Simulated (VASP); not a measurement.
# MnS (Fm-3m) in VASP: a series of runs

MnS is run at these levels: BLYP+U; tasks: single point.

Program: VASP 6.6.1. These are calculated values, not measurements. Logs are shortened: lines on timing, memory, paths and dates and some standing lists are left out, and cuts for length are marked.

## 1. The cell of the first run

Symmetry: Fm-3m, No. 225, cubic system. The conventional cell has a = 4.992 Å, b = 4.992 Å, c = 4.992 Å, α = 90.00°, β = 90.00°, γ = 90.00°. Within 3.3 Å of Mn (site symmetry m-3m) lie 6 S at 2.50 Å. Within 3.3 Å of S (site symmetry m-3m) lie 6 Mn at 2.50 Å.

## 2. Single point, BLYP+U, collinear spin, ferromagnetic start

Input file INCAR:

```
PREC = Accurate
ENCUT = 500
EDIFF = 1E-6
ISMEAR = -1
SIGMA = 0.05
LREAL = F
LASPH = T
NELM = 200
ALGO = Normal
ISIF = 2
LWAVE = F
LCHARG = T
ISPIN = 2
MAGMOM = 5.2 0
LORBIT = 11
LMAXMIX = 4
LDAU = T
LDAUTYPE = 1
LDAUL = 2 -1
LDAUU = 2.9 0
LDAUJ = 0.9 0
LDAUPRINT = 1
GGA = B5
ALDAX = 1.0
AGGAX = 1.0
AGGAC = 1.0
ALDAC = 0.0
LELF = T
LVHAR = T
NBANDS = 20
GGA_COMPAT = F
```

Input file KPOINTS:

```
regular mesh
0
Gamma
  8 8 8
```

Input file POSCAR:

```
MnS
1.0
    0.0000000000      2.4958506035      2.4958506035
    2.4958506035      0.0000000000      2.4958506035
    2.4958506035      2.4958506035      0.0000000000
Mn S
1 1
Direct
    0.0000000000      0.0000000000      0.0000000000
    0.5000000000      0.5000000000      0.5000000000
```

Potentials or basis: VASP PAW PBE potentials, release 64 (Mn_pv, S).

Started as:

```sh
cat potpaw_PBE.64/Mn_pv/POTCAR potpaw_PBE.64/S/POTCAR > POTCAR
mpirun -np 1 vasp_std > vasp.out
```

OUTCAR:

```text
PREC = Accurate
   ENCUT = 500
   EDIFF = 1E-6
   ISMEAR = -1
   LREAL = F
   LASPH = T
   NELM = 200
   ISIF = 2
   ISPIN = 2
   LORBIT = 11
   GGA = B5

 ion  position               nearest neighbor table
   1  0.000  0.000  0.000-   2 2.50   2 2.50   2 2.50   2 2.50   2 2.50   2 2.50
   2  0.500  0.500  0.500-   1 2.50   1 2.50   1 2.50   1 2.50   1 2.50   1 2.50

  LATTYP: Found a face centered cubic cell.
 ALAT       =     4.9917012070

  Lattice vectors:

 A1 = (   0.0000000000,   2.4958506035,   2.4958506035)
 A2 = (   2.4958506035,   0.0000000000,   2.4958506035)
 A3 = (   2.4958506035,   2.4958506035,   0.0000000000)

Analysis of symmetry for initial positions (statically):
=====================================================================
 Subroutine PRICEL returns:
 Original cell was already a primitive cell.

 Routine SETGRP: Setting up the symmetry group for a
 face centered cubic supercell.

 Subroutine GETGRP returns: Found 48 space group operations
 (whereof 48 operations were pure point group operations)
 out of a pool of 48 trial point group operations.

The static configuration has the point symmetry O_h .

Analysis of symmetry for dynamics (positions and initial velocities):
=====================================================================
 Subroutine PRICEL returns:
 Original cell was already a primitive cell.

 Routine SETGRP: Setting up the symmetry group for a
 face centered cubic supercell.

 Subroutine GETGRP returns: Found 48 space group operations
 (whereof 48 operations were pure point group operations)
 out of a pool of 48 trial point group operations.

The dynamic configuration has the point symmetry O_h .

Analysis of structural, dynamic, and magnetic symmetry:
=====================================================================
 Subroutine PRICEL returns:
 Original cell was already a primitive cell.

 Routine SETGRP: Setting up the symmetry group for a
 face centered cubic supercell.

 Subroutine GETGRP returns: Found 48 space group operations
 (whereof 48 operations were pure point group operations)
 out of a pool of 48 trial point group operations.

The overall configuration has the point symmetry O_h .

 Subroutine INISYM returns: Found 48 space group operations
 (whereof 48 operations are pure point group operations),
 and found     1 'primitive' translations

----------------------------------------------------------------------------------------

                                     Primitive cell

  volume of cell :      31.0947

  direct lattice vectors                    reciprocal lattice vectors
     0.000000000  2.495850604  2.495850604    -0.200332504  0.200332504  0.200332504
     2.495850604  0.000000000  2.495850604     0.200332504 -0.200332504  0.200332504
     2.495850604  2.495850604  0.000000000     0.200332504  0.200332504 -0.200332504

  length of vectors
     3.529665773  3.529665773  3.529665773     0.346986075  0.346986075  0.346986075

  position of ions in fractional coordinates (direct lattice)
     0.000000000  0.000000000  0.000000000
     0.500000000  0.500000000  0.500000000

  ion indices of the primitive-cell ions
   primitive index   ion index
                 1           1
                 2           2

----------------------------------------------------------------------------------------

 KPOINTS: regular mesh

Automatic generation of k-mesh.
 Grid dimensions read from file:
 generate k-points for:    8    8    8

[... 62 lines left out ...]
   NELM   =    200;   NELMIN=  2; NELMDL= -5     # of ELM steps
   EDIFF  = 0.1E-05   stopping-criterion for ELM
   LREAL  =      F    real-space projection
   EDIFFG = 0.1E-04   stopping-criterion for IOM
   NSW    =      0    number of steps for IOM
   IBRION =     -1    ionic relax: 0-MD 1-quasi-New 2-CG
   NFREE  =      0    steps in history (QN), initial steepest desc. (CG)
   ISIF   =      2    stress and relaxation
   ISYM   =      2    0-nonsym 1-usesym 2-fastsym
   POTIM  = 0.5000    time-step for ionic-motion
   TEBEG  =    0.0;   TEEND  =   0.0 temperature during run
   PSTRESS=    0.0 pullay stress
   NELECT =      19.0000    total number of electrons
   NUPDOWN=      -1.0000    fix difference up-down
   EMIN   =  10.00;   EMAX   =-10.00  energy-range for DOS
   EFERMI =   0.00;   METHOD = LEGACY
   ISMEAR =    -1;   SIGMA  =   0.05  broadening in eV -4-tet -1-fermi 0-gaus
   EFERMI_NEDOS =   21; number of points for ismear=-14 and -15
   IALGO  =     38    algorithm
   IMIX   =      4    mixing-type and parameters
     AMIX     =   0.40;   BMIX     =  1.00
     AMIX_MAG =   1.60;   BMIX_MAG =  1.00
  volume/ion in A,a.u.               =      15.55       104.92
  Fermi-wavevector in a.u.,A,eV,Ry     =   1.389198  2.625203 26.257486  1.929871
  Thomas-Fermi vector in A             =   2.513252
   LORBIT       =     11    0 simple, 1 ext, 2 COOP (PROOUT), +10 PAW based schemes
 LDA+U is selected, type is set to LDAUTYPE =  1
   angular momentum for each species LDAUL =     2   -1
   U (eV)           for each species LDAUU =   2.9  0.0
   J (eV)           for each species LDAUJ =   0.9  0.0
   GGA     = B5    functional components
   LHFCALC =     F    Hartree Fock is set to
   AEXX    =    0.0000 exact exchange contribution
   IVDW    =     0    specifies the selected vdW correction
   LEPSILON=     F    determine dielectric tensor
   LRPA    =     F    only Hartree local field effects (RPA)
 spin polarized calculation
  energy-cutoff  :      500.00
  volume of cell :       31.09
 maximum number of plane-waves:       817
 NGX is ok and might be reduce to    28

atom =   1  type =  1  l = 2

 onsite density matrix

spin component  1

  0.9252  0.0000  0.0000  0.0000 -0.0000
  0.0000  0.9252 -0.0000  0.0000 -0.0000
  0.0000 -0.0000  0.9237 -0.0000 -0.0000
  0.0000  0.0000 -0.0000  0.9252 -0.0000
 -0.0000 -0.0000 -0.0000 -0.0000  0.9237

spin component  2

  0.0538  0.0000  0.0000 -0.0000  0.0000
  0.0000  0.0538  0.0000 -0.0000 -0.0000
  0.0000  0.0000  0.1198  0.0000  0.0000
 -0.0000 -0.0000  0.0000  0.0538 -0.0000
  0.0000 -0.0000  0.0000 -0.0000  0.1198

 occupancies and eigenvectors

  o =  0.0538  v =  0.0000  0.0000  0.0000  0.0000  0.0000 -0.0011  0.9993 -0.0000  0.0369  0.0000      0.0000  0.0000  0.0000  0.0000  0.0000  0.0000  0.0000  0.0000  0.0000  0.0000
  o =  0.0538  v =  0.0000  0.0000  0.0000  0.0000  0.0000  0.0008 -0.0369 -0.0000  0.9993  0.0000      0.0000  0.0000  0.0000  0.0000  0.0000  0.0000  0.0000  0.0000  0.0000  0.0000
  o =  0.0538  v =  0.0000  0.0000  0.0000  0.0000  0.0000  1.0000  0.0011 -0.0000 -0.0007 -0.0000      0.0000  0.0000  0.0000  0.0000  0.0000  0.0000  0.0000  0.0000  0.0000  0.0000
  o =  0.1198  v =  0.0000  0.0000  0.0000  0.0000  0.0000  0.0000  0.0000  0.2042  0.0000 -0.9789      0.0000  0.0000  0.0000  0.0000  0.0000  0.0000  0.0000  0.0000  0.0000  0.0000
  o =  0.1198  v =  0.0000  0.0000  0.0000  0.0000  0.0000 -0.0000 -0.0000 -0.9789 -0.0000 -0.2042      0.0000  0.0000  0.0000  0.0000  0.0000  0.0000  0.0000  0.0000  0.0000  0.0000
  o =  0.9237  v =  0.0000 -0.0000  0.0125 -0.0000 -0.9999  0.0000  0.0000  0.0000  0.0000  0.0000      0.0000  0.0000  0.0000  0.0000  0.0000  0.0000  0.0000  0.0000  0.0000  0.0000
  o =  0.9237  v =  0.0000 -0.0000 -0.9999 -0.0000 -0.0125  0.0000  0.0000  0.0000  0.0000  0.0000      0.0000  0.0000  0.0000  0.0000  0.0000  0.0000  0.0000  0.0000  0.0000  0.0000
  o =  0.9252  v =  0.0000 -0.4580 -0.0000  0.8889  0.0000  0.0000  0.0000  0.0000  0.0000  0.0000      0.0000  0.0000  0.0000  0.0000  0.0000  0.0000  0.0000  0.0000  0.0000  0.0000
  o =  0.9252  v =  1.0000  0.0000  0.0000  0.0000  0.0000  0.0000  0.0000  0.0000  0.0000  0.0000      0.0000  0.0000  0.0000  0.0000  0.0000  0.0000  0.0000  0.0000  0.0000  0.0000
  o =  0.9252  v =  0.0000 -0.8889  0.0000 -0.4580  0.0000  0.0000  0.0000  0.0000  0.0000  0.0000      0.0000  0.0000  0.0000  0.0000  0.0000  0.0000  0.0000  0.0000  0.0000  0.0000

 number of electron      18.9999995 magnetization       4.7135224

 Free energy of the ion-electron system (eV)
  ---------------------------------------------------
  ext. energy  EPLUGINS =         0.00000000
  ---------------------------------------------------
  free energy    TOTEN  =       -11.55366193 eV

  energy without entropy =      -11.54900993  energy(sigma->0) =      -11.55133593

 E-fermi :   8.7096     XC(G=0): -10.6572

 val. band max:        8.6769449539   @ k =  -0.3750   0.5000   0.1250
 cond. band min:       8.7321941624   @ k =   0.3750   0.0000   0.0000
 fundamental gap:      0.0552492085
 Fermi energy:         8.7095629410

 spin component 1

 k-point     1 :       0.0000    0.0000    0.0000
  band No.  band energies     occupation
      1     -41.9552      1.00000
      2     -41.9552      1.00000
      3     -41.9552      1.00000
      4      -6.7670      1.00000
      5       4.2937      1.00000
      6       4.2937      1.00000
[... 1097 lines left out ...]
     19      25.1031      0.00000
     20      25.8590      0.00000

 [... further k-points ...]

------------------------ aborting loop because EDIFF is reached ----------------------------------------

  FORCE on cell =-STRESS in cart. coord.  units (eV):
  Direction    XX          YY          ZZ          XY          YZ          ZX
  --------------------------------------------------------------------------------------
  -------------------------------------------------------------------------------------
  Total        3.6507140      3.6507140      3.6507140     -0.0000000     -0.0000000      0.0000000
  in kB      188.1059958    188.1059958    188.1059958     -0.0000000     -0.0000000      0.0000000
  external PRESSURE =     188.1059958 kB  Pullay stress =       0.0000000 kB

 VOLUME and BASIS-vectors are now :
 -----------------------------------------------------------------------------
  energy-cutoff  :      500.00
  volume of cell :       31.09
      direct lattice vectors                 reciprocal lattice vectors
     0.000000000  2.495850604  2.495850604    -0.200332504  0.200332504  0.200332504
     2.495850604  0.000000000  2.495850604     0.200332504 -0.200332504  0.200332504
     2.495850604  2.495850604  0.000000000     0.200332504  0.200332504 -0.200332504

 POSITION                                       TOTAL-FORCE (eV/Angst)
 -----------------------------------------------------------------------------------
      0.00000      0.00000      0.00000         0.000000      0.000000      0.000000
      2.49585      2.49585      2.49585        -0.000000     -0.000000     -0.000000
 -----------------------------------------------------------------------------------
    total drift:                               -0.000000      0.000000      0.000000

  FREE ENERGIE OF THE ION-ELECTRON SYSTEM (eV)
  ---------------------------------------------------
  free  energy   TOTEN  =       -11.5536619307 eV

  energy  without entropy=      -11.5490099264  energy(sigma->0) =      -11.55133593

 total charge

# of ion       s       p       d       tot
------------------------------------------
    1        0.242   6.215   5.003  11.460
    2        1.339   2.508   0.000   3.846
--------------------------------------------------
tot          1.581   8.722   5.003  15.306

 magnetization (x)

# of ion       s       p       d       tot
------------------------------------------
    1        0.046   0.040   4.214   4.300
    2        0.030   0.095   0.000   0.126
--------------------------------------------------
tot          0.076   0.136   4.214   4.426
```

It took 40 s on 1 thread of Intel Xeon 8481C, shared host; peak memory 0.18 GiB.

Results:

| Item | Value |
| --- | --- |
| Free energy | -11.5537 eV |
| Pressure | 18.8 GPa |
| Net moment | 4.71 μB per cell |
| Site moments | Mn +4.30; S +0.13 μB |
| Valence electrons inside the program's atomic spheres | Mn 11.46; S 3.85 |

Levels at points of the mesh, in eV from the Fermi level:
Spin up:
```csv
k point,band 10,band 11,band 12,band 13,band 14,band 15
"(0.00, 0.00, 0.00)",-2.08,-2.08,-2.08,2.88,8.78,8.78
"(0.50, 0.00, 0.00)",-3.25,0.35,0.35,3.14,5.59,5.59
"(0.50, 0.50, 0.00)",-3.65,-3.65,-2.89,1.18,5.56,11.49
```
Spin down:
```
           k point  band 5  band 6  band 7  band 8  band 9  band 10
(0.00, 0.00, 0.00)   -1.86   -1.86   -1.86    0.41    0.41     0.41
(0.50, 0.00, 0.00)   -7.23   -3.82   -3.82    1.73    1.73     1.95
(0.50, 0.50, 0.00)   -6.30   -3.61   -3.61   -1.01    0.97     1.84
```

Eigenvalues of the final occupation matrices:
| site | spin | trace | eigenvalues |
| --- | --- | --- | --- |
| site 1 d | 1 | 4.62 | 0.92 0.92 0.93 0.93 0.93 |
| site 1 d | 2 | 0.40 | 0.05 0.05 0.05 0.12 0.12 |

Caveat: the cell stands under pressure; the PAW data sets were made with another functional, which shifts forces and pressure a little; a cell with one magnetic atom can't hold antiferromagnetic order, which such compounds often take. The state reached can hang on the start; a lower one may exist.

[end of part 1 of 3]
